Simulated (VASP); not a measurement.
# C in VASP: single point with r2SCAN

Aim: the single point of C with r2SCAN.

Everything below comes from runs of VASP 6.6.1. Logs are shortened: lines on timing, memory, paths and dates and some standing lists are left out, and cuts for length are marked.

### 1 The cell of the first run

The cell holds a slab with vacuum, 2 atoms: a = 2.652 Å, b = 2.652 Å, c = 28.000 Å, α = 90.00°, β = 90.00°, γ = 120.00°.

### 2 Single point, r2SCAN

The input, POSCAR:

```
C
1.0
    2.6520000000      0.0000000000      0.0000000000
   -1.3260000000      2.2966993708      0.0000000000
    0.0000000000      0.0000000000     28.0000000000
C
2
Direct
    0.3333333333      0.6666666667      0.5178571429
    0.6666666667      0.3333333333      0.4821428571
```

The input, INCAR.step1:

```
SYSTEM = C
PREC = Accurate ; ENCUT = 580
ISMEAR = 0 ; SIGMA = 0.1
LREAL = .False. ; LASPH = .True.
NELM = 120 ; LDIPOL = .True.
IDIPOL = 3 ; DIPOL = 0.5 0.5 0.500
NBANDS = 11 ; GGA = PE
ALGO = Normal ; EDIFF = 1E-5
LWAVE = .True. ; LCHARG = .False.
GGA_COMPAT = .False. ; NELMDL = -8
```

The input, INCAR.step2:

```
SYSTEM = C
PREC = Accurate ; ENCUT = 580
EDIFF = 1E-6 ; ISMEAR = 0
SIGMA = 0.1 ; LREAL = .False.
LASPH = .True. ; NELM = 120
ALGO = Normal ; ISIF = 2
LWAVE = .False. ; LCHARG = .False.
LDIPOL = .True. ; IDIPOL = 3
DIPOL = 0.5 0.5 0.500 ; METAGGA = R2SCAN
LMIXTAU = .True. ; NBANDS = 11
ISTART = 1 ; GGA_COMPAT = .False.
```

The input, KPOINTS:

```
Automatic mesh
0
Gamma
  21 21 1
  0 0 0
```

Potentials or basis: VASP PAW PBE potentials, release 64 (C).

Launch:

```bash
cat potpaw_PBE.64/C/POTCAR > POTCAR
cp INCAR.step1 INCAR
mpirun -np 1 vasp_std > vasp.out
cp INCAR.step2 INCAR
mpirun -np 1 vasp_std > vasp.out
```

OUTCAR:

```text
SYSTEM = C
   PREC = Accurate
   ENCUT = 580
   EDIFF = 1E-6
   ISMEAR = 0
   LREAL = .False.
   LASPH = .True.
   NELM = 120
   ISIF = 2
   METAGGA = R2SCAN
   ISTART = 1

 ion  position               nearest neighbor table
   1  0.333  0.667  0.518-   2 1.83   2 1.83   2 1.83
   2  0.667  0.333  0.482-   1 1.83   1 1.83   1 1.83

  LATTYP: Found a hexagonal cell.
 ALAT       =     2.6520000000
 C/A-ratio  =    10.5580693816

  Lattice vectors:

 A1 = (   2.6520000000,   0.0000000000,   0.0000000000)
 A2 = (  -1.3260000000,   2.2966993708,   0.0000000000)
 A3 = (   0.0000000000,   0.0000000000,  28.0000000000)

Analysis of symmetry for initial positions (statically):
=====================================================================
 Subroutine PRICEL returns:
 Original cell was already a primitive cell.

 Routine SETGRP: Setting up the symmetry group for a
 hexagonal supercell.

 Subroutine GETGRP returns: Found 12 space group operations
 (whereof 12 operations were pure point group operations)
 out of a pool of 24 trial point group operations.

The static configuration has the point symmetry D_3d.

Analysis of symmetry for dynamics (positions and initial velocities):
=====================================================================
 Subroutine PRICEL returns:
 Original cell was already a primitive cell.

 Routine SETGRP: Setting up the symmetry group for a
 hexagonal supercell.

 Subroutine GETGRP returns: Found 12 space group operations
 (whereof 12 operations were pure point group operations)
 out of a pool of 24 trial point group operations.

The dynamic configuration has the point symmetry D_3d.

 Subroutine INISYM returns: Found 12 space group operations
 (whereof 12 operations are pure point group operations),
 and found     1 'primitive' translations

----------------------------------------------------------------------------------------

                                     Primitive cell

  volume of cell :     170.5437

  direct lattice vectors                    reciprocal lattice vectors
     2.652000000  0.000000000  0.000000000     0.377073906  0.217703721  0.000000000
    -1.326000000  2.296699371  0.000000000     0.000000000  0.435407443  0.000000000
     0.000000000  0.000000000 28.000000000     0.000000000  0.000000000  0.035714286

  length of vectors
     2.652000000  2.652000000 28.000000000     0.435407443  0.435407443  0.035714286

  position of ions in fractional coordinates (direct lattice)
     0.333333333  0.666666667  0.517857143
     0.666666667  0.333333333  0.482142857

  ion indices of the primitive-cell ions
   primitive index   ion index
                 1           1
                 2           2

----------------------------------------------------------------------------------------

 KPOINTS: Automatic mesh

Automatic generation of k-mesh.
 Grid dimensions read from file:
 generate k-points for:   21   21    1

 Generating k-lattice:

  Cartesian coordinates                     Fractional coordinates (reciprocal lattice)
     0.017955900  0.010366844  0.000000000     0.047619048  0.000000000  0.000000000
     0.000000000  0.020733688  0.000000000     0.000000000  0.047619048  0.000000000
     0.000000000  0.000000000  0.035714286     0.000000000  0.000000000  1.000000000

  Length of vectors
     0.020733688  0.020733688  0.035714286

  Shift w.r.t. Gamma in fractional coordinates (k-lattice)
     0.000000000  0.000000000  0.000000000

 Subroutine IBZKPT returns following result:
 ===========================================

 Found     48 irreducible k-points:

 Following reciprocal coordinates:
            Coordinates               Weight
  0.000000  0.000000  0.000000      1.000000
  0.047619  0.000000  0.000000      6.000000
  0.095238  0.000000  0.000000      6.000000
  0.142857  0.000000  0.000000      6.000000
  0.190476  0.000000  0.000000      6.000000
  0.238095  0.000000  0.000000      6.000000
[... 16 lines left out ...]
  0.142857  0.095238  0.000000     12.000000
  0.190476  0.095238  0.000000     12.000000
 [... further k-points ...]
   k-points           NKPTS =     48   k-points in BZ     NKDIM =     48   number of bands    NBANDS=     11
   number of dos      NEDOS =    301   number of ions     NIONS =      2
   total plane-waves  NPLWV = 129024
   dimension x,y,z NGX =    24 NGY =   24 NGZ =  224
   dimension x,y,z NGXF=    48 NGYF=   48 NGZF=  448
   ions per type =               2
   NGX,Y,Z   is equivalent  to a cutoff of  15.04, 15.04, 13.30 a.u.
   NGXF,Y,Z  is equivalent  to a cutoff of  30.09, 30.09, 26.60 a.u.
 SYSTEM =  C
   PREC   = accura    normal or accurate (medium, high low for compatibility)
   ISTART =      1    job   : 0-new  1-cont  2-samecut
   ICHARG =      0    charge: 1-file 2-atom 10-const
   ISPIN  =      1    spin polarized calculation?
   LNONCOLLINEAR =      F non collinear calculations
   LSORBIT =      F    spin-orbit coupling
   LASPH  =      T    aspherical Exc in radial PAW
   ENCUT  =  580.0 eV  42.63 Ry    6.53 a.u.   5.21  5.21 54.98*2*pi/ulx,y,z
   NELM   =    120;   NELMIN=  2; NELMDL=  0     # of ELM steps
   EDIFF  = 0.1E-05   stopping-criterion for ELM
   LREAL  =      F    real-space projection
   EDIFFG = 0.1E-04   stopping-criterion for IOM
   NSW    =      0    number of steps for IOM
   IBRION =     -1    ionic relax: 0-MD 1-quasi-New 2-CG
   NFREE  =      0    steps in history (QN), initial steepest desc. (CG)
   ISIF   =      2    stress and relaxation
   ISYM   =      2    0-nonsym 1-usesym 2-fastsym
   POTIM  = 0.5000    time-step for ionic-motion
   TEBEG  =    0.0;   TEEND  =   0.0 temperature during run
   PSTRESS=    0.0 pullay stress
   NELECT =       8.0000    total number of electrons
   NUPDOWN=      -1.0000    fix difference up-down
   EMIN   =  10.00;   EMAX   =-10.00  energy-range for DOS
   EFERMI =   0.00;   METHOD = LEGACY
   ISMEAR =     0;   SIGMA  =   0.10  broadening in eV -4-tet -1-fermi 0-gaus
   EFERMI_NEDOS =   21; number of points for ismear=-14 and -15
   IALGO  =     38    algorithm
   IMIX   =      4    mixing-type and parameters
     AMIX     =   0.40;   BMIX     =  1.00
     AMIX_MAG =   1.60;   BMIX_MAG =  1.00
  volume/ion in A,a.u.               =      85.27       575.44
  Fermi-wavevector in a.u.,A,eV,Ry     =   0.590418  1.115728  4.742901  0.348593
  Thomas-Fermi vector in A             =   1.638452
   LORBIT       =      0    0 simple, 1 ext, 2 COOP (PROOUT), +10 PAW based schemes
   METAGGA = R2SCAN    functional components
   LHFCALC =     F    Hartree Fock is set to
   AEXX    =    0.0000 exact exchange contribution
   IVDW    =     0    specifies the selected vdW correction
   LEPSILON=     F    determine dielectric tensor
   LRPA    =     F    only Hartree local field effects (RPA)
 non-spin polarized calculation
 Gauss-broadening in eV      SIGMA  =   0.10
  energy-cutoff  :      580.00
  volume of cell :      170.54
 maximum number of plane-waves:      5451
 NGX is ok and might be reduce to    24

 number of electron       8.0000000 magnetization

 dipolmoment           0.000000      0.000000      0.000000 electrons x Angstroem

 Free energy of the ion-electron system (eV)
  ---------------------------------------------------
  ext. energy  EPLUGINS =         0.00000000
  ---------------------------------------------------
  free energy    TOTEN  =       -12.31230676 eV

  energy without entropy =      -12.30529162  energy(sigma->0) =      -12.30879919

 E-fermi :  -4.8065     XC(G=0):  -1.7010

 val. band max:       -4.8429195623   @ k =   0.4286   0.0000   0.0000
 cond. band min:      -4.7812537256   @ k =   0.3810   0.0952   0.0000
 fundamental gap:      0.0616658367
 Fermi energy:        -4.8064999455

 k-point     1 :       0.0000    0.0000    0.0000
  band No.  band energies     occupation
      1     -20.8441      2.00000
      2     -11.4007      2.00000
      3      -4.7696      0.60140
      4      -3.0736      0.00000
      5      -3.0735      0.00000
      6       0.9380      0.00000
      7       0.9847      0.00000
      8       1.3332      0.00000
      9       1.5728      0.00000
     10       1.9857      0.00000
     11       1.9858      0.00000

 k-point     2 :       0.0476    0.0000    0.0000
  band No.  band energies     occupation
      1     -20.7908      2.00000
      2     -11.3540      2.00000
      3      -4.7348      0.31084
      4      -3.3661      0.00000
      5      -3.1703      0.00000
      6       1.0034      0.00000
      7       1.0478      0.00000
      8       1.3932      0.00000
      9       1.6383      0.00000
     10       1.9340      0.00000
     11       2.0593      0.00000

 k-point     3 :       0.0952    0.0000    0.0000
  band No.  band energies     occupation
      1     -20.6314      2.00000
      2     -11.2155      2.00000
      3      -4.6348      0.01517
      4      -4.1389      0.00000
      5      -3.4330      0.00000
      6       1.1963      0.00000
      7       1.2341      0.00000
      8       1.5520      0.00000
      9       1.7792      0.00000
     10       1.8562      0.00000
     11       2.2506      0.00000
[... 267 lines left out ...]
 k-point    23 :       0.1429    0.0952    0.0000
  band No.  band energies     occupation
      1     -19.8406      2.00000
      2     -10.5755      2.00000
      3      -6.6094      2.00000
      4      -4.7730      0.63598
      5      -4.2325      0.00000
      6       1.3940      0.00000
      7       2.1479      0.00000
      8       2.2279      0.00000
      9       2.4550      0.00000
     10       2.5881      0.00000
     11       2.8210      0.00000

 k-point    24 :       0.1905    0.0952    0.0000
  band No.  band energies     occupation
      1     -19.3721      2.00000
      2     -10.2792      2.00000
      3      -7.6623      2.00000
      4      -5.2933      2.00000
      5      -4.0864      0.00000
      6       1.1608      0.00000
      7       2.5455      0.00000
      8       2.7723      0.00000
      9       2.8068      0.00000
     10       3.1496      0.00000
     11       3.3898      0.00000

 [... further k-points ...]

------------------------ aborting loop because EDIFF is reached ----------------------------------------

 vacuum level on the upper side and lower side of the slab       (xc-potential included)        -0.032        -0.032

  FORCE on cell =-STRESS in cart. coord.  units (eV):
  Direction    XX          YY          ZZ          XY          YZ          ZX
  --------------------------------------------------------------------------------------
  -------------------------------------------------------------------------------------
  Total       -2.8476369     -2.8476369     -8.8002012      0.0000000      0.0000000      0.0000000
  in kB      -26.7521993    -26.7521993    -82.6737202      0.0000000      0.0000000      0.0000000
  external PRESSURE =     -45.3927063 kB  Pullay stress =       0.0000000 kB

 VOLUME and BASIS-vectors are now :
 -----------------------------------------------------------------------------
  energy-cutoff  :      580.00
  volume of cell :      170.54
      direct lattice vectors                 reciprocal lattice vectors
     2.652000000  0.000000000  0.000000000     0.377073906  0.217703721  0.000000000
    -1.326000000  2.296699371  0.000000000     0.000000000  0.435407443  0.000000000
     0.000000000  0.000000000 28.000000000     0.000000000  0.000000000  0.035714286

 POSITION                                       TOTAL-FORCE (eV/Angst)
 -----------------------------------------------------------------------------------
     -0.00000      1.53113     14.50000        -0.000000      0.000000     -8.776204
      1.32600      0.76557     13.50000         0.000000      0.000000      8.776204
 -----------------------------------------------------------------------------------
    total drift:                               -0.000000      0.000000      0.000000

  FREE ENERGIE OF THE ION-ELECTRON SYSTEM (eV)
  ---------------------------------------------------
  free  energy   TOTEN  =       -12.3123067606 eV

  energy  without entropy=      -12.3052916167  energy(sigma->0) =      -12.30879919

 vacuum level on the upper side and lower side of the slab         0.989         0.989
```

It took 9.1 min on 1 thread of Intel Xeon 8481C, shared host; peak memory 0.4 GiB.

What came out:

```yaml
Free_energy: -12.3123 eV
Largest_force: 8.776 eV/Å
Band_gap_on_the_k_mesh: zero (bands 4 and 5 overlap by 2.56 eV)
```

Forces in eV/Å, atoms in the order of the input:
```
C    0.000  0.000 -8.776
C    0.000  0.000  8.776
```

Caveat: the PAW data sets were made with another functional, which shifts forces and pressure a little.

The gap in the log of VASP goes by the Fermi energy; the results here count the filled bands.